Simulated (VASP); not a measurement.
Set up this calculation in VASP 6.6.1, as the native input.

```yaml
Task: single point
Functional: PBE
Potentials_or_basis: VASP PAW PBE potentials, release 64 (Li_sv, Si)
Cutoff: 750 eV
k_mesh: 5 × 5 × 5
Occupations: gaussian, width 0.2 eV
Spin: no spin polarisation
Dipole_correction: no
Further_INCAR_settings: ALGO = Normal; EDIFF = 1e-06; NBANDS = 16
```

The structure of Li4Si lies in POSCAR:

```
Li4Si
1.0
    2.5645197981      1.4806261980      5.0946554855
   -2.5645197981      1.4806261980      5.0946554855
    0.0000000000     -2.9612523894      5.0946554874
Li Si
4 1
Direct
    0.5000000000      0.5000000000      0.0000000000
    0.0000000000      0.5000000000      0.5000000000
    0.5000000000      0.0000000000      0.5000000000
    0.5000000000      0.5000000000      0.5000000000
    0.0000000000      0.0000000000      0.0000000000
```

The cell was generated, and may not be a known phase.

These files were run (other wordings do the same):

INCAR

```
ALGO = Normal
EDIFF = 1E-6
ENCUT = 750
GGA = PE
GGA_COMPAT = F
ISIF = 2
ISMEAR = 0
LASPH = T
LCHARG = F
LREAL = F
LWAVE = F
NBANDS = 16
NELM = 120
PREC = Accurate
SIGMA = 0.2
```

KPOINTS

```
k-points
0
Gamma
  5 5 5
```

Potentials or basis: VASP PAW PBE potentials, release 64 (Li_sv, Si).

Command:

```bash
$ cat potpaw_PBE.64/Li_sv/POTCAR potpaw_PBE.64/Si/POTCAR > POTCAR
$ mpirun -np 1 vasp_std > vasp.out
```

It gave:

```json
{
 "Pressure": "-0.1 GPa",
 "Band gap on the k mesh": "0.08 eV (least direct gap 0.44 eV)"
}
```

It took 93 s on 1 thread of Intel Xeon 8481C, with other jobs on the host, peak memory 0.39 GiB.
